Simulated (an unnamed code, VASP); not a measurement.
One calculation of Ga, two programs

```
Ga
1.0
     2.24697   -3.79274    0.00000
     2.24697    3.79274    0.00000
     0.00000    0.00000    4.51609
Ga
4
Cartesian
  2.2470 -1.1843 1.8719
  2.2470 -2.6085 4.1299
  2.2470 1.1843 2.6442
  2.2470 2.6085 0.3862
```

Alike in both runs: functional r2SCAN; k mesh 12 × 12 × 10; occupations fermi-dirac, width 0.15 eV; no spin polarisation.

The unnamed code relaxed the structure, and its values are those at the end. VASP's run is a single point on that final structure, the one shown.

```csv
,VASP,unnamed code
version,VASP 6.6.1,unnamed code
potentials or method,"VASP PAW PBE potentials, release 64 (Ga_d)","scalar-relativistic, plane waves, PAW"
plane-wave cutoff (eV),520,500
valence electrons in the cell,52,52
```

```csv
,VASP,unnamed code,unnamed code less VASP
gap on the k mesh at the Fermi level (eV),none,none,-
pressure (GPa),0.1,0.0,-0.08
rms of the force components (eV/Å),0.006,0.000,-0.0054
```

VASP's potentials were made for PBE, not for r2SCAN. A gap of «none» marks a metal or a gap that the smearing closes. With one functional, cell and mesh, what is left measures potentials, basis and numerics.

Time and hardware:

|  | unnamed code | VASP |
| --- | --- | --- |
| wall time | 42 s | not given |
| run on | 4 threads | 1 core |
| processor | Intel Xeon 6975P-C (Granite Rapids) | virtual AMD Turin |
| launch command | `dft run input.yaml --threads 4 --pin off --max-ram 10240MiB --backend cpu --events-out ev --progress --plain --runs-dir out` | `mpirun -np 1 vasp_std > vasp.out` |

Each time is that of a single run on a shared host, so it is rough. The unnamed code's time covers its whole relaxation, of 5 steps. The unnamed code was a development build. These times show the scale of the cost.
